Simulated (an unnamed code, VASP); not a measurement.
## SrNi3 in VASP and in the unnamed code

```
CELL_PARAMETERS angstrom
3.99465 0.00000 0.00000
0.00000 3.99465 0.00000
0.00000 0.00000 3.99465
ATOMIC_POSITIONS crystal
Sr 0.00000 0.00000 0.00000
Ni 0.00000 0.50000 0.50000
Ni 0.50000 0.50000 0.00000
Ni 0.50000 0.00000 0.50000
```

Alike in both runs: task single point; functional PBE; k mesh 8 × 8 × 8; occupations gaussian, width 0.05 eV; no spin polarisation.

|  | VASP | unnamed code |
| --- | --- | --- |
| version | VASP 6.6.1 | unnamed code |
| potentials or method | VASP PAW PBE potentials, release 64 (Sr_sv, Ni) | scalar-relativistic, plane waves, PAW |
| plane-wave cutoff (eV) | 520 | 420 |
| valence electrons in the cell | 40 | 64 |

```csv
,VASP,unnamed code,unnamed code less VASP
gap on the k mesh at the Fermi level (eV),none,none,-
pressure (GPa),0.5,-0.2,-0.67
```

A gap of «none» marks a metal or a gap that the smearing closes. The functional is the same, so the differences come from potentials, cutoffs and numerics. VASP's potentials hold 40 valence electrons a cell and the unnamed code's 64, so a difference there can come from the potentials and not from the codes.

Time and hardware:

- unnamed code: 2.1 s of wall time on 2 threads of an Arm Neoverse V2, started by `dft run input.yaml --threads 2 --pin off --max-ram 2662MiB --backend cpu --events-out ev --progress --plain --runs-dir out`.

Each time is that of a single run on a host shared with other jobs, which can slow it. A run may also have computed things that aren't shown. The unnamed code was a development build.
